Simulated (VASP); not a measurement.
# Mg (P6_3/mmc) in VASP: further runs

Runs on Mg. Level: PBEsol. Tasks: single point.

All numbers are computed with VASP 6.6.1; they aren't measurements. Logs are shortened: lines on timing, memory, paths and dates and some standing lists are left out, and cuts for length are marked.

## Step 1: The cell of the first run

Symmetry: P6_3/mmc, No. 194, hexagonal system. The conventional cell has a = 3.112 Å, b = 3.112 Å, c = 10.108 Å, α = 90.00°, β = 90.00°, γ = 120.00°. Mg (site symmetry -6m2) has 12 Mg at 3.10 to 3.11 Å within 4.1 Å. Within 4.1 Å of Mg (site symmetry -3m) lie 12 Mg at 3.10 to 3.11 Å.

## Step 2: Single point, PBEsol (21.19 Å³/atom)

INCAR reads:

```
  PREC = Accurate
  ENCUT = 520
  EDIFF = 1E-7
  ISMEAR = -1
  SIGMA = 0.05
  LREAL = False
  LASPH = True
  NELM = 100
  ALGO = Normal
  ISIF = 2
  LWAVE = False
  LCHARG = True
  GGA = PS
  LELF = True
  LVHAR = True
  NBANDS = 12
```

KPOINTS reads:

```
Automatic mesh
0
Gamma
  10 10 3
```

POSCAR reads:

```
Mg
1.0
    3.1119747816      0.0000000000      0.0000000000
   -1.5559873908      2.6950492168      0.0000000000
    0.0000000000      0.0000000000     10.1082138827
Mg
4
Direct
    0.6666666667      0.3333333333      0.7500000000
    0.0000000000      0.0000000000      0.5000000000
    0.3333333333      0.6666666667      0.2500000000
    0.0000000000      0.0000000000      0.0000000000
```

Potentials or basis: VASP PAW PBE potentials, release 64 (Mg).

Launch:

```sh
cat potpaw_PBE.64/Mg/POTCAR > POTCAR
mpirun -np 1 vasp_std > vasp.out
```

OUTCAR:

```text
PREC = Accurate
   ENCUT = 520
   EDIFF = 1E-7
   ISMEAR = -1
   LREAL = False
   LASPH = True
   NELM = 100
   ISIF = 2
   GGA = PS

 ion  position               nearest neighbor table
   1  0.667  0.333  0.750-   2 3.10   4 3.10   2 3.10   4 3.10   2 3.10   4 3.10
   2  0.000  0.000  0.500-   1 3.10   3 3.10   3 3.10   1 3.10   1 3.10   3 3.10
   3  0.333  0.667  0.250-   2 3.10   4 3.10   2 3.10   4 3.10   2 3.10   4 3.10
   4  0.000  0.000  0.000-   1 3.10   3 3.10   3 3.10   1 3.10   1 3.10   3 3.10

  LATTYP: Found a hexagonal cell.
 ALAT       =     3.1119747816
 C/A-ratio  =     3.2481670297

  Lattice vectors:

 A1 = (   3.1119747816,   0.0000000000,   0.0000000000)
 A2 = (  -1.5559873908,   2.6950492168,   0.0000000000)
 A3 = (   0.0000000000,   0.0000000000,  10.1082138827)

Analysis of symmetry for initial positions (statically):
=====================================================================
 Subroutine PRICEL returns:
 Original cell was already a primitive cell.

 Routine SETGRP: Setting up the symmetry group for a
 hexagonal supercell.

 Subroutine GETGRP returns: Found 24 space group operations
 (whereof 12 operations were pure point group operations)
 out of a pool of 24 trial point group operations.

The static configuration has the point symmetry D_3d.
 The point group associated with its full space group is D_6h.

Analysis of symmetry for dynamics (positions and initial velocities):
=====================================================================
 Subroutine PRICEL returns:
 Original cell was already a primitive cell.

 Routine SETGRP: Setting up the symmetry group for a
 hexagonal supercell.

 Subroutine GETGRP returns: Found 24 space group operations
 (whereof 12 operations were pure point group operations)
 out of a pool of 24 trial point group operations.

The dynamic configuration has the point symmetry D_3d.
 The point group associated with its full space group is D_6h.

 Subroutine INISYM returns: Found 24 space group operations
 (whereof 12 operations are pure point group operations),
 and found     1 'primitive' translations

----------------------------------------------------------------------------------------

                                     Primitive cell

  volume of cell :      84.7768

  direct lattice vectors                    reciprocal lattice vectors
     3.111974782  0.000000000  0.000000000     0.321339365  0.185525369  0.000000000
    -1.555987391  2.695049217  0.000000000     0.000000000  0.371050738  0.000000000
     0.000000000  0.000000000 10.108213883     0.000000000  0.000000000  0.098929446

  length of vectors
     3.111974782  3.111974782 10.108213883     0.371050738  0.371050738  0.098929446

  position of ions in fractional coordinates (direct lattice)
     0.666666667  0.333333333  0.750000000
     0.000000000  0.000000000  0.500000000
     0.333333333  0.666666667  0.250000000
     0.000000000  0.000000000  0.000000000

  ion indices of the primitive-cell ions
   primitive index   ion index
                 1           1
                 2           2
                 3           3
                 4           4

----------------------------------------------------------------------------------------

 KPOINTS: Automatic mesh

Automatic generation of k-mesh.
 Grid dimensions read from file:
 generate k-points for:   10   10    3

 Generating k-lattice:

  Cartesian coordinates                     Fractional coordinates (reciprocal lattice)
     0.032133936  0.018552537  0.000000000     0.100000000  0.000000000  0.000000000
     0.000000000  0.037105074  0.000000000     0.000000000  0.100000000  0.000000000
     0.000000000  0.000000000  0.032976482     0.000000000  0.000000000  0.333333333

  Length of vectors
     0.037105074  0.037105074  0.032976482

  Shift w.r.t. Gamma in fractional coordinates (k-lattice)
     0.000000000  0.000000000  0.000000000

 Subroutine IBZKPT returns following result:
 ===========================================

 Found     28 irreducible k-points:

 Following reciprocal coordinates:
            Coordinates               Weight
  0.000000  0.000000  0.000000      1.000000
  0.100000 -0.000000  0.000000      6.000000
  0.200000 -0.000000  0.000000      6.000000
  0.300000 -0.000000  0.000000      6.000000
  0.400000 -0.000000  0.000000      6.000000
  0.500000 -0.000000  0.000000      3.000000
[... 16 lines left out ...]
  0.300000  0.100000  0.333333     24.000000
  0.400000  0.100000  0.333333     24.000000
 [... further k-points ...]
   k-points           NKPTS =     28   k-points in BZ     NKDIM =     28   number of bands    NBANDS=     12
   number of dos      NEDOS =    301   number of ions     NIONS =      4
   total plane-waves  NPLWV =  46080
   dimension x,y,z NGX =    24 NGY =   24 NGZ =   80
   dimension x,y,z NGXF=    48 NGYF=   48 NGZF=  160
   ions per type =               4
   NGX,Y,Z   is equivalent  to a cutoff of  12.82, 12.82, 13.16 a.u.
   NGXF,Y,Z  is equivalent  to a cutoff of  25.64, 25.64, 26.31 a.u.
 SYSTEM =  unknown system
   PREC   = accura    normal or accurate (medium, high low for compatibility)
   ISTART =      0    job   : 0-new  1-cont  2-samecut
   ICHARG =      2    charge: 1-file 2-atom 10-const
   ISPIN  =      1    spin polarized calculation?
   LNONCOLLINEAR =      F non collinear calculations
   LSORBIT =      F    spin-orbit coupling
   LASPH  =      T    aspherical Exc in radial PAW
   ENCUT  =  520.0 eV  38.22 Ry    6.18 a.u.   5.79  5.79 18.79*2*pi/ulx,y,z
   NELM   =    100;   NELMIN=  2; NELMDL= -5     # of ELM steps
   EDIFF  = 0.1E-06   stopping-criterion for ELM
   LREAL  =      F    real-space projection
   EDIFFG = 0.1E-05   stopping-criterion for IOM
   NSW    =      0    number of steps for IOM
   IBRION =     -1    ionic relax: 0-MD 1-quasi-New 2-CG
   NFREE  =      0    steps in history (QN), initial steepest desc. (CG)
   ISIF   =      2    stress and relaxation
   ISYM   =      2    0-nonsym 1-usesym 2-fastsym
   POTIM  = 0.5000    time-step for ionic-motion
   TEBEG  =    0.0;   TEEND  =   0.0 temperature during run
   PSTRESS=    0.0 pullay stress
   NELECT =       8.0000    total number of electrons
   NUPDOWN=      -1.0000    fix difference up-down
   EMIN   =  10.00;   EMAX   =-10.00  energy-range for DOS
   EFERMI =   0.00;   METHOD = LEGACY
   ISMEAR =    -1;   SIGMA  =   0.05  broadening in eV -4-tet -1-fermi 0-gaus
   EFERMI_NEDOS =   21; number of points for ismear=-14 and -15
   IALGO  =     38    algorithm
   IMIX   =      4    mixing-type and parameters
     AMIX     =   0.40;   BMIX     =  1.00
     AMIX_MAG =   1.60;   BMIX_MAG =  1.00
  volume/ion in A,a.u.               =      21.19       143.03
  Fermi-wavevector in a.u.,A,eV,Ry     =   0.745325  1.408460  7.558166  0.555510
  Thomas-Fermi vector in A             =   1.840885
   LORBIT       =      0    0 simple, 1 ext, 2 COOP (PROOUT), +10 PAW based schemes
   GGA     = PS    functional components
   LHFCALC =     F    Hartree Fock is set to
   AEXX    =    0.0000 exact exchange contribution
   IVDW    =     0    specifies the selected vdW correction
   LEPSILON=     F    determine dielectric tensor
   LRPA    =     F    only Hartree local field effects (RPA)
 non-spin polarized calculation
  energy-cutoff  :      520.00
  volume of cell :       84.78
 maximum number of plane-waves:      2306
 NGX is ok and might be reduce to    24

 number of electron       8.0000000 magnetization

 Free energy of the ion-electron system (eV)
  ---------------------------------------------------
  ext. energy  EPLUGINS =         0.00000000
  ---------------------------------------------------
  free energy    TOTEN  =        -6.82873045 eV

  energy without entropy =       -6.80876562  energy(sigma->0) =       -6.81874803

 E-fermi :   3.1250     XC(G=0):  -8.7884

 val. band max:        3.1237066367   @ k =   0.2000   0.1000   0.0000
 cond. band min:       3.1744611532   @ k =   0.3000   0.3000   0.3333
 fundamental gap:      0.0507545165
 Fermi energy:         3.1250266911

 k-point     1 :       0.0000    0.0000    0.0000
  band No.  band energies     occupation
      1      -4.2613      2.00000
      2      -2.7974      2.00000
      3      -2.7940      2.00000
      4       1.1990      2.00000
      5       1.7806      2.00000
      6       8.2768      0.00000
      7       8.2870      0.00000
      8      14.4557      0.00000
      9      14.4557      0.00000
     10      14.6033      0.00000
     11      14.6033      0.00000
     12      15.2078      0.00000

 k-point     2 :       0.1000   -0.0000    0.0000
  band No.  band energies     occupation
      1      -4.0537      2.00000
      2      -2.5932      2.00000
      3      -2.5898      2.00000
      4       1.3868      2.00000
      5       1.9806      2.00000
      6       8.4212      0.00000
      7       8.4449      0.00000
      8      11.6582      0.00000
      9      12.7055      0.00000
     10      12.7896      0.00000
     11      13.0316      0.00000
     12      13.9945      0.00000

 k-point     3 :       0.2000   -0.0000    0.0000
  band No.  band energies     occupation
      1      -3.4337      2.00000
      2      -1.9834      2.00000
      3      -1.9803      2.00000
      4       1.9507      2.00000
      5       2.5665      1.99997
      6       8.1740      0.00000
      7       8.7273      0.00000
      8       9.2271      0.00000
      9       9.7758      0.00000
     10       9.9896      0.00000
     11      11.8439      0.00000
     12      12.3290      0.00000
[... 286 lines left out ...]
 k-point    23 :       0.3000    0.1000    0.3333
  band No.  band energies     occupation
      1      -1.4409      2.00000
      2      -0.9658      2.00000
      3       0.8999      2.00000
      4       2.2471      2.00000
      5       4.4166      0.00000
      6       4.8752      0.00000
      7       6.1362      0.00000
      8       6.7055      0.00000
      9       7.7411      0.00000
     10       7.9938      0.00000
     11       8.9612      0.00000
     12       9.4000      0.00000

 k-point    24 :       0.4000    0.1000    0.3333
  band No.  band energies     occupation
      1       0.1498      2.00000
      2       0.6098      2.00000
      3       2.0478      2.00000
      4       2.2259      2.00000
      5       2.8891      1.98231
      6       3.8388      0.00000
      7       4.5393      0.00000
      8       5.7663      0.00000
      9       7.2228      0.00000
     10       7.9836      0.00000
     11       8.7177      0.00000
     12       9.5293      0.00000

 [... further k-points ...]

------------------------ aborting loop because EDIFF is reached ----------------------------------------

  FORCE on cell =-STRESS in cart. coord.  units (eV):
  Direction    XX          YY          ZZ          XY          YZ          ZX
  --------------------------------------------------------------------------------------
  -------------------------------------------------------------------------------------
  Total        1.3438200      1.3438200      1.6774486      0.0000000     -0.0000000      0.0000000
  in kB       25.3965357     25.3965357     31.7017035      0.0000000     -0.0000000      0.0000000
  external PRESSURE =      27.4982583 kB  Pullay stress =       0.0000000 kB

 VOLUME and BASIS-vectors are now :
 -----------------------------------------------------------------------------
  energy-cutoff  :      520.00
  volume of cell :       84.78
      direct lattice vectors                 reciprocal lattice vectors
     3.111974782  0.000000000  0.000000000     0.321339365  0.185525369  0.000000000
    -1.555987391  2.695049217  0.000000000     0.000000000  0.371050738  0.000000000
     0.000000000  0.000000000 10.108213883     0.000000000  0.000000000  0.098929446

 POSITION                                       TOTAL-FORCE (eV/Angst)
 -----------------------------------------------------------------------------------
      1.55599      0.89835      7.58116        -0.000000     -0.000000     -0.000000
      0.00000      0.00000      5.05411         0.000000      0.000000     -0.000000
     -0.00000      1.79670      2.52705         0.000000      0.000000      0.000000
      0.00000      0.00000      0.00000         0.000000      0.000000     -0.000000
 -----------------------------------------------------------------------------------
    total drift:                                0.000000     -0.000000     -0.000000

  FREE ENERGIE OF THE ION-ELECTRON SYSTEM (eV)
  ---------------------------------------------------
  free  energy   TOTEN  =        -6.8287304501 eV

  energy  without entropy=       -6.8087656176  energy(sigma->0) =       -6.81874803
```

It took 19 s on 1 thread of AMD EPYC 7R13 (Zen 3), shared host; peak memory 0.17 GiB.

Results:

```yaml
Free_energy: -6.8287 eV
Pressure: 2.7 GPa
Band_gap_on_the_k_mesh: zero (bands 4 and 5 overlap by 1.86 eV)
```

Caveat: the PAW data sets were made with another functional, which shifts forces and pressure a little.

## Step 3: Single point, PBEsol (21.65 Å³/atom)

This run uses another cell than the first one, of 21.65 Å³/atom.

INCAR reads:

```
PREC     = Accurate       # precision mode
ENCUT    = 520            # plane-wave cutoff, eV
EDIFF    = 1E-7           # SCF threshold, eV
ISMEAR   = -1             # smearing method
SIGMA    = 0.05           # smearing width, eV
LREAL    = F              # projectors in reciprocal space
LASPH    = T              # aspherical terms in the spheres
NELM     = 80             # most SCF steps
ALGO     = Normal         # electronic algorithm
ISIF     = 2              # what is computed and relaxed
LWAVE    = F              # write WAVECAR
LCHARG   = F              # write CHGCAR
GGA      = PS             # functional
NBANDS   = 12             # bands
```

KPOINTS is that of step 2.

POSCAR reads:

```
Mg
1.0
    3.1338908191      0.0000000000      0.0000000000
   -1.5669454095      2.7140290620      0.0000000000
    0.0000000000      0.0000000000     10.1794008330
Mg
4
Direct
    0.6666666667      0.3333333333      0.7500000000
    0.0000000000      0.0000000000      0.5000000000
    0.3333333333      0.6666666667      0.2500000000
    0.0000000000      0.0000000000      0.0000000000
```

Potentials or basis: VASP PAW PBE potentials, release 64 (Mg).

Launch:

```sh
cat potpaw_PBE.64/Mg/POTCAR > POTCAR
mpirun -np 1 vasp_std > vasp.out
```

Run time: 20 s. Hardware: 1 thread of AMD EPYC 7R13 (Zen 3), shared host; peak memory 0.17 GiB.

It converged, with:

- Free energy: -6.8542 eV
- Pressure: 1.8 GPa
- Band gap on the k mesh: zero (bands 4 and 5 overlap by 1.87 eV)

Stress tensor (GPa, compression positive):
```
1.55 0.00 0.00
0.00 1.55 0.00
0.00 0.00 2.27
```

Levels at points of the mesh, in eV from the Fermi level:
| k point | band 1 | band 2 | band 3 | band 4 | band 5 | band 6 | band 7 | band 8 | band 9 |
| --- | --- | --- | --- | --- | --- | --- | --- | --- | --- |
| (0.00, 0.00, 0.00) | -7.29 | -5.85 | -5.84 | -1.89 | -1.34 | 5.09 | 5.10 | 11.20 | 11.20 |
| (0.50, 0.00, 0.00) | -2.34 | -2.30 | -1.25 | -1.20 | -0.62 | -0.57 | 2.72 | 2.86 | 3.47 |

Caveat: the PAW data sets were made with another functional, which shifts forces and pressure a little.

## Step 4: Single point, PBEsol (22.10 Å³/atom)

This run uses another cell than the first one, of 22.10 Å³/atom.

INCAR reads:

```
SYSTEM = Mg
  PREC = Accurate
  ENCUT = 520
  EDIFF = 1E-6
  ISMEAR = -1
  SIGMA = 0.05
  LREAL = .False.
  LASPH = .True.
  NELM = 60
  ALGO = Normal
  ISIF = 2
  LWAVE = .False.
  LCHARG = .True.
  GGA = PS
  LELF = .True.
  LVHAR = .True.
  NBANDS = 12
```

KPOINTS reads:

```
regular mesh
0
Gamma
  10 10 3
  0 0 0
```

POSCAR reads:

```
Mg
1.0
    3.1555045422      0.0000000000      0.0000000000
   -1.5777522711      2.7327470953      0.0000000000
    0.0000000000      0.0000000000     10.2496058158
Mg
4
Direct
    0.6666666667      0.3333333333      0.7500000000
    0.0000000000      0.0000000000      0.5000000000
    0.3333333333      0.6666666667      0.2500000000
    0.0000000000      0.0000000000      0.0000000000
```

Launch:

```sh
cat potpaw_PBE.64/Mg/POTCAR > POTCAR
mpirun -np 1 vasp_std > vasp.out
```

Wall time 19 s (1 thread of AMD EPYC 7R13 (Zen 3), shared host); peak memory 0.17 GiB.

Results (log left out):

```yaml
Free_energy: -6.8694 eV
Pressure: 0.9 GPa
Band_gap_on_the_k_mesh: zero (bands 4 and 5 overlap by 1.87 eV)
```

Stress tensor (GPa, compression positive):
```
0.65 0.00 0.00
0.00 0.65 0.00
0.00 0.00 1.45
```

Levels at points of the mesh, in eV from the Fermi level:
```csv
k point,band 2,band 3,band 4,band 5,band 6,band 7
"(0.00, 0.00, 0.00)",-5.77,-5.77,-1.86,-1.34,5.03,5.04
"(0.50, 0.00, 0.00)",-2.28,-1.22,-1.18,-0.62,-0.57,2.69
```

Caveat: the PAW data sets were made with another functional, which shifts forces and pressure a little.

## Step 5: Single point, PBEsol (23.00 Å³/atom)

This run uses another cell than the first one, of 23.00 Å³/atom.

INCAR reads:

```
PREC = Accurate ; ENCUT = 520
EDIFF = 1E-6 ; ISMEAR = -1
SIGMA = 0.05 ; LREAL = False
LASPH = True ; NELM = 100
ALGO = Normal ; ISIF = 2
LWAVE = False ; LCHARG = False
GGA = PS ; NBANDS = 12
```

KPOINTS reads:

```
Automatic mesh
0
Gamma
  10 10 3
```

POSCAR reads:

```
Mg
1.0
    3.1978653626      0.0000000000      0.0000000000
   -1.5989326813      2.7694326419      0.0000000000
    0.0000000000      0.0000000000     10.3872008361
Mg
4
Direct
    0.6666666667      0.3333333333      0.7500000000
    0.0000000000      0.0000000000      0.5000000000
    0.3333333333      0.6666666667      0.2500000000
    0.0000000000      0.0000000000      0.0000000000
```

Launch:

```sh
cat potpaw_PBE.64/Mg/POTCAR > POTCAR
mpirun -np 1 vasp_std > vasp.out
```

Wall time 17 s (1 thread of AMD EPYC 7R13 (Zen 3), shared host); peak memory 0.17 GiB.

Results (log left out):

```
Free energy            : -6.8727 eV
Pressure               : -0.6 GPa
Band gap on the k mesh : zero (bands 4 and 5 overlap by 1.89 eV)
```

Stress tensor (GPa, compression positive):
```
-0.89  0.00  0.00
 0.00 -0.89  0.00
 0.00  0.00  0.03
```

Levels at points of the mesh, in eV from the Fermi level:
```csv
k point,band 2,band 3,band 4,band 5,band 6,band 7
"(0.00, 0.00, 0.00)",-5.63,-5.63,-1.79,-1.34,4.91,4.92
"(0.50, 0.00, 0.00)",-2.23,-1.17,-1.15,-0.61,-0.59,2.65
```

Caveat: the PAW data sets were made with another functional, which shifts forces and pressure a little.

## Step 6: Overview

| cell | gap on the mesh (eV) | pressure (GPa) |
| --- | --- | --- |
| a = 3.112, b = 3.112, c = 10.108 Å, angles 90.0, 90.0, 120.0°, 4 atoms | none | 2.7 |
| a = 3.134, b = 3.134, c = 10.179 Å, angles 90.0, 90.0, 120.0°, 4 atoms | none | 1.8 |
| a = 3.156, b = 3.156, c = 10.250 Å, angles 90.0, 90.0, 120.0°, 4 atoms | none | 0.9 |
| a = 3.198, b = 3.198, c = 10.387 Å, angles 90.0, 90.0, 120.0°, 4 atoms | none | -0.6 |

Alike in all rows: task single point; level PBEsol; potentials or basis VASP PAW PBE potentials, release 64 (Mg); no spin polarisation; k mesh 10 × 10 × 3; cutoff (eV) 520; smearing fermi-dirac 0.05 eV.

Caveats: the PAW data sets were made with another functional, which shifts forces and pressure a little.

Total energies depend on the potentials used, so only differences within one code and one set of settings carry meaning.

The gap in the log of VASP goes by the Fermi energy; the results here count the filled bands.